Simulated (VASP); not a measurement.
# BaAu4 (P1) in VASP: single point with r2SCAN

Aim: the single point of BaAu4 with r2SCAN.

All numbers are computed with VASP 6.6.1; they aren't measurements. Logs are shortened: lines on timing, memory, paths and dates and some standing lists are left out, and cuts for length are marked.

### Step 1. The cell of the first run

The typed cell holds 5 atoms: a = 5.871 Å, b = 5.813 Å, c = 4.652 Å, α = 89.95°, β = 90.08°, γ = 60.04°.

### Step 2. Single point, r2SCAN

Contents of POSCAR:

```
BaAu4
1.0
    2.9522920000      5.0752360000     -0.0039600000
   -2.8940290000      5.0415980000      0.0023170000
   -0.0050110000     -0.0007570000      4.6522980000
Au Ba
4 1
Direct
    0.3534970000      0.3481440000      0.9986760000
    0.6395920000      0.6734640000      0.0335010000
    0.5113110000      0.4992280000      0.5427200000
    0.4599560000      0.0582580000      0.5101530000
    0.0016750000      0.9963540000      0.9907360000
```

Contents of INCAR.step1:

```
ALGO = Normal
EDIFF = 1E-5
ENCUT = 440
GGA = PE
GGA_COMPAT = F
ISMEAR = -1
LASPH = T
LCHARG = F
LREAL = F
LWAVE = T
NBANDS = 35
NELM = 120
PREC = Accurate
SIGMA = 0.1
```

Contents of INCAR.step2:

```
ALGO = Normal
EDIFF = 1E-6
ENCUT = 440
GGA_COMPAT = F
ISIF = 2
ISMEAR = -1
ISTART = 1
LASPH = T
LCHARG = F
LMIXTAU = T
LREAL = F
LWAVE = F
METAGGA = R2SCAN
NBANDS = 35
NELM = 120
PREC = Accurate
SIGMA = 0.1
```

Contents of KPOINTS:

```
Automatic mesh
0
Gamma
  4 4 4
  0.5 0 0.5
```

Potentials or basis: VASP PAW PBE potentials, release 64 (Au, Ba_sv).

Started as:

```sh
$ cat potpaw_PBE.64/Au/POTCAR potpaw_PBE.64/Ba_sv/POTCAR > POTCAR
$ cp INCAR.step1 INCAR
$ mpirun -np 1 vasp_std > vasp.out
$ cp INCAR.step2 INCAR
$ mpirun -np 1 vasp_std > vasp.out
```

OUTCAR:

```text
EDIFF = 1E-6
   ENCUT = 440
   ISIF = 2
   ISMEAR = -1
   ISTART = 1
   LASPH = T
   LREAL = F
   METAGGA = R2SCAN
   NELM = 120
   PREC = Accurate

 ion  position               nearest neighbor table
   1  0.353  0.348  0.999-   3 2.64   4 2.71   4 2.80   3 2.97   2 3.10   5 3.27   5 3.30   2 3.41
                             5 3.56
   2  0.640  0.673  0.034-   3 2.75   3 2.82   4 2.95   1 3.10   4 3.11   5 3.25   1 3.41   5 3.42
                             5 3.47
   3  0.511  0.499  0.543-   1 2.64   4 2.73   2 2.75   2 2.82   1 2.97   4 3.11   5 3.57   5 3.61
                             5 3.88   5 3.90
   4  0.460  0.058  0.510-   1 2.71   3 2.73   1 2.80   2 2.95   2 3.11   3 3.11   5 3.65   5 3.75
                             5 3.76   5 3.87
   5  0.002  0.996  0.991-   2 3.25   1 3.27   1 3.30   2 3.42   2 3.47   1 3.56   3 3.57   3 3.61
                             4 3.65   4 3.75   4 3.76   4 3.87   3 3.88   3 3.90

  LATTYP: Found a triclinic cell.
 ALAT       =     5.8464211404
 B/A-ratio  =     0.9943151273
 C/A-ratio  =     0.7957519051
 COS(alpha) =     0.0007936814
 COS(beta)  =     0.0021516669
 COS(gamma) =     0.4928407683

  Lattice vectors:

 A1 = (   5.8463210000,   0.0336380000,  -0.0062770000)
 A2 = (   2.8940290000,  -5.0415980000,  -0.0023170000)
 A3 = (   0.0050110000,   0.0007570000,  -4.6522980000)

Analysis of symmetry for initial positions (statically):
=====================================================================
 Subroutine PRICEL returns:
 Original cell was already a primitive cell.

 Routine SETGRP: Setting up the symmetry group for a
 triclinic supercell.

 Subroutine GETGRP returns: Found  1 space group operations
 (whereof  1 operations were pure point group operations)
 out of a pool of  2 trial point group operations.

The static configuration has the point symmetry C_1 .

Analysis of symmetry for dynamics (positions and initial velocities):
=====================================================================
 Subroutine PRICEL returns:
 Original cell was already a primitive cell.

 Routine SETGRP: Setting up the symmetry group for a
 triclinic supercell.

 Subroutine GETGRP returns: Found  1 space group operations
 (whereof  1 operations were pure point group operations)
 out of a pool of  2 trial point group operations.

The dynamic configuration has the point symmetry C_1 .

 Subroutine INISYM returns: Found  1 space group operations
 (whereof  1 operations are pure point group operations),
 and found     1 'primitive' translations

----------------------------------------------------------------------------------------

                                     Primitive cell

  volume of cell :     137.5783

  direct lattice vectors                    reciprocal lattice vectors
     2.952292000  5.075236000 -0.003960000     0.170484878  0.097863360  0.000199553
    -2.894029000  5.041598000  0.002317000    -0.171622334  0.099833501 -0.000168610
    -0.005011000 -0.000757000  4.652298000     0.000230589  0.000033580  0.214947792

  length of vectors
     5.871461844  5.813184980  4.652300760     0.196576628  0.198547178  0.214947918

  position of ions in fractional coordinates (direct lattice)
     0.353497000  0.348144000  0.998676000
     0.639592000  0.673464000  0.033501000
     0.511311000  0.499228000  0.542720000
     0.459956000  0.058258000  0.510153000
     0.001675000  0.996354000  0.990736000

  ion indices of the primitive-cell ions
   primitive index   ion index
                 1           1
                 2           2
                 3           3
                 4           4
                 5           5

----------------------------------------------------------------------------------------

 KPOINTS: Automatic mesh

Automatic generation of k-mesh.
 Grid dimensions read from file:
 generate k-points for:    4    4    4

 Generating k-lattice:

  Cartesian coordinates                     Fractional coordinates (reciprocal lattice)
     0.042621220  0.024465840  0.000049888     0.250000000 -0.000000000  0.000000000
    -0.042905584  0.024958375 -0.000042153    -0.000000000  0.250000000  0.000000000
     0.000057647  0.000008395  0.053736948    -0.000000000  0.000000000  0.250000000

  Length of vectors
     0.049144157  0.049636795  0.053736979

  Shift w.r.t. Gamma in fractional coordinates (k-lattice)
     0.500000000  0.000000000  0.500000000

 Subroutine IBZKPT returns following result:
 ===========================================

 Found     32 irreducible k-points:

 Following reciprocal coordinates:
            Coordinates               Weight
  0.125000 -0.000000  0.125000      2.000000
  0.375000  0.000000  0.125000      2.000000
 -0.375000 -0.000000  0.125000      2.000000
 -0.125000 -0.000000  0.125000      2.000000
  0.125000  0.250000  0.125000      2.000000
  0.375000  0.250000  0.125000      2.000000
[... 16 lines left out ...]
 -0.375000  0.250000  0.375000      2.000000
 -0.125000  0.250000  0.375000      2.000000
 [... further k-points ...]
   k-points           NKPTS =     32   k-points in BZ     NKDIM =     32   number of bands    NBANDS=     35
   number of dos      NEDOS =    301   number of ions     NIONS =      5
   total plane-waves  NPLWV =  51200
   dimension x,y,z NGX =    40 NGY =   40 NGZ =   32
   dimension x,y,z NGXF=    80 NGYF=   80 NGZF=   64
   ions per type =               4   1
   NGX,Y,Z   is equivalent  to a cutoff of  11.33, 11.44, 11.43 a.u.
   NGXF,Y,Z  is equivalent  to a cutoff of  22.65, 22.88, 22.87 a.u.
 SYSTEM =  unknown system
   PREC   = accura    normal or accurate (medium, high low for compatibility)
   ISTART =      1    job   : 0-new  1-cont  2-samecut
   ICHARG =      0    charge: 1-file 2-atom 10-const
   ISPIN  =      1    spin polarized calculation?
   LNONCOLLINEAR =      F non collinear calculations
   LSORBIT =      F    spin-orbit coupling
   LASPH  =      T    aspherical Exc in radial PAW
   ENCUT  =  440.0 eV  32.34 Ry    5.69 a.u.  10.04  9.94  7.96*2*pi/ulx,y,z
   NELM   =    120;   NELMIN=  2; NELMDL=  0     # of ELM steps
   EDIFF  = 0.1E-05   stopping-criterion for ELM
   LREAL  =      F    real-space projection
   EDIFFG = 0.1E-04   stopping-criterion for IOM
   NSW    =      0    number of steps for IOM
   IBRION =     -1    ionic relax: 0-MD 1-quasi-New 2-CG
   NFREE  =      0    steps in history (QN), initial steepest desc. (CG)
   ISIF   =      2    stress and relaxation
   ISYM   =      2    0-nonsym 1-usesym 2-fastsym
   POTIM  = 0.5000    time-step for ionic-motion
   TEBEG  =    0.0;   TEEND  =   0.0 temperature during run
   PSTRESS=    0.0 pullay stress
   NELECT =      54.0000    total number of electrons
   NUPDOWN=      -1.0000    fix difference up-down
   EMIN   =  10.00;   EMAX   =-10.00  energy-range for DOS
   EFERMI =   0.00;   METHOD = LEGACY
   ISMEAR =    -1;   SIGMA  =   0.10  broadening in eV -4-tet -1-fermi 0-gaus
   EFERMI_NEDOS =   21; number of points for ismear=-14 and -15
   IALGO  =     38    algorithm
   IMIX   =      4    mixing-type and parameters
     AMIX     =   0.40;   BMIX     =  1.00
     AMIX_MAG =   1.60;   BMIX_MAG =  1.00
  volume/ion in A,a.u.               =      27.52       185.68
  Fermi-wavevector in a.u.,A,eV,Ry     =   1.198642  2.265105 19.548067  1.436742
  Thomas-Fermi vector in A             =   2.334525
   LORBIT       =      0    0 simple, 1 ext, 2 COOP (PROOUT), +10 PAW based schemes
   METAGGA = R2SCAN    functional components
   LHFCALC =     F    Hartree Fock is set to
   AEXX    =    0.0000 exact exchange contribution
   IVDW    =     0    specifies the selected vdW correction
   LEPSILON=     F    determine dielectric tensor
   LRPA    =     F    only Hartree local field effects (RPA)
 non-spin polarized calculation
  energy-cutoff  :      440.00
  volume of cell :      137.58
 maximum number of plane-waves:      2907
   NGX = 21   NGY = 19   NGZ = 15

 number of electron      54.0000002 magnetization

 Free energy of the ion-electron system (eV)
  ---------------------------------------------------
  ext. energy  EPLUGINS =         0.00000000
  ---------------------------------------------------
  free energy    TOTEN  =      -230.54162830 eV

  energy without entropy =     -230.48152804  energy(sigma->0) =     -230.51157817

 E-fermi :   4.8162     XC(G=0): -10.5274

 val. band max:        4.6911300661   @ k =  -0.1250  -0.0000   0.1250
 cond. band min:       4.8342084088   @ k =  -0.1250   0.5000   0.1250
 fundamental gap:      0.1430783428
 Fermi energy:         4.8161613442

 k-point     1 :       0.1250   -0.0000    0.1250
  band No.  band energies     occupation
      1     -24.4806      2.00000
      2      -9.3451      2.00000
      3      -9.3078      2.00000
      4      -9.2791      2.00000
      5      -2.8814      2.00000
      6      -1.4507      2.00000
[... 27 lines left out ...]
     34       9.5611      0.00000
     35      10.1986      0.00000

 k-point     2 :       0.3750    0.0000    0.1250
  band No.  band energies     occupation
      1     -24.4790      2.00000
      2      -9.4047      2.00000
      3      -9.3101      2.00000
      4      -9.2777      2.00000
      5      -2.6073      2.00000
      6      -1.3478      2.00000
[... 27 lines left out ...]
     34       9.5188      0.00000
     35      10.4295      0.00000

 k-point     3 :      -0.3750   -0.0000    0.1250
  band No.  band energies     occupation
      1     -24.4790      2.00000
      2      -9.4047      2.00000
      3      -9.3098      2.00000
      4      -9.2776      2.00000
      5      -2.6077      2.00000
      6      -1.3389      2.00000
[... 27 lines left out ...]
     34       9.6613      0.00000
     35      10.3774      0.00000
[... 723 lines left out ...]
 k-point    23 :      -0.3750    0.2500    0.3750
  band No.  band energies     occupation
      1     -24.4730      2.00000
      2      -9.4261      2.00000
      3      -9.3638      2.00000
      4      -9.2748      2.00000
      5      -1.8682      2.00000
      6      -1.5233      2.00000
[... 27 lines left out ...]
     34       9.2622      0.00000
     35      10.2375      0.00000

 k-point    24 :      -0.1250    0.2500    0.3750
  band No.  band energies     occupation
      1     -24.4735      2.00000
      2      -9.4323      2.00000
      3      -9.3617      2.00000
      4      -9.2660      2.00000
      5      -1.8684      2.00000
      6      -1.5139      2.00000
[... 27 lines left out ...]
     34       9.6430      0.00000
     35      10.0837      0.00000

 [... further k-points ...]

------------------------ aborting loop because EDIFF is reached ----------------------------------------

  FORCE on cell =-STRESS in cart. coord.  units (eV):
  Direction    XX          YY          ZZ          XY          YZ          ZX
  --------------------------------------------------------------------------------------
  -------------------------------------------------------------------------------------
  Total       -1.0521951     -1.7282544     -2.3378956      0.4602826     -0.5607683     -0.2301344
  in kB      -12.2534099    -20.1265047    -27.2261224      5.3602520     -6.5304650     -2.6800455
  external PRESSURE =     -19.8686790 kB  Pullay stress =       0.0000000 kB

 VOLUME and BASIS-vectors are now :
 -----------------------------------------------------------------------------
  energy-cutoff  :      440.00
  volume of cell :      137.58
      direct lattice vectors                 reciprocal lattice vectors
     2.952292000  5.075236000 -0.003960000     0.170484878  0.097863360  0.000199553
    -2.894029000  5.041598000  0.002317000    -0.171622334  0.099833501 -0.000168610
    -0.005011000 -0.000757000  4.652298000     0.000230589  0.000033580  0.214947792

 POSITION                                       TOTAL-FORCE (eV/Angst)
 -----------------------------------------------------------------------------------
      0.03108      3.54853      4.64555         0.073669     -0.520043      1.070753
     -0.06093      6.64139      0.15488        -0.246044      0.287431      0.252489
      0.06204      5.11152      2.52403        -0.370009      0.931885     -0.967973
      1.18677      2.62771      2.37170         0.728197     -0.803776     -0.448161
     -2.88350      5.03097      4.61150        -0.185813      0.104503      0.092891
 -----------------------------------------------------------------------------------
    total drift:                               -0.000253      0.000947     -0.000356

  FREE ENERGIE OF THE ION-ELECTRON SYSTEM (eV)
  ---------------------------------------------------
  free  energy   TOTEN  =      -230.5416283033 eV

  energy  without entropy=     -230.4815280441  energy(sigma->0) =     -230.51157817
```

Wall time 6.9 min (1 thread of Intel Xeon 8481C, shared host); peak memory 0.29 GiB.

Results:

```yaml
Free_energy: -230.5416 eV
Pressure: -2.0 GPa
Largest_force: 1.394 eV/Å
Band_gap_on_the_k_mesh: zero (bands 27 and 28 overlap by 0.98 eV)
```

Forces in eV/Å, atoms in the order of the input:
```
Au   0.074 -0.520  1.071
Au  -0.246  0.287  0.252
Au  -0.370  0.932 -0.968
Au   0.728 -0.804 -0.448
Ba  -0.186  0.105  0.093
```

Caveat: the PAW data sets were made with another functional, which shifts forces and pressure a little; spin-orbit coupling is left out, which moves the levels of the heavy elements.

The gap in the log of VASP goes by the Fermi energy; the results here count the filled bands.